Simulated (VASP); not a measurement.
A run of VASP 6.6.1 is set up as follows.

Contents of INCAR:

```
ALGO = Normal
EDIFF = 1E-6
ENCUT = 600
GGA = PE
GGA_COMPAT = False
ISIF = 2
ISMEAR = -5
LASPH = True
LCHARG = False
LREAL = False
LWAVE = False
NBANDS = 10
NELM = 120
PREC = Accurate
SIGMA = 0.1
```

The input KPOINTS:

```
k-points
0
Gamma
  17 17 17
```

POSCAR

```
Os
1.0
    2.3343228866      0.0000000000      0.0000000000
    0.0000000000      2.3343228866      0.0000000000
    0.0000000000      0.0000000000      2.3343228866
Os
1
Direct
    0.0000000000      0.0000000000      0.0000000000
```

Potentials or basis: VASP PAW PBE potentials, release 64 (Os).

Command:

```console
$ cat potpaw_PBE.64/Os/POTCAR > POTCAR
$ mpirun -np 1 vasp_std > vasp.out
```

**Question.** Estimate the pressure.

**Answer.** 140.2 GPa.

**Question.** Estimate the band gap on the k mesh.

**Answer.** Zero (bands 4 and 5 overlap by 8.76 eV).

Caveat: the cell stands under pressure; spin-orbit coupling is left out, which moves the levels of the heavy elements; tetrahedron occupations give inexact forces and stress in metals.

Timing: the PBE single point behind this took 20 s on one MPI rank of Intel Xeon 8481C. The host was shared, so the time is rough.
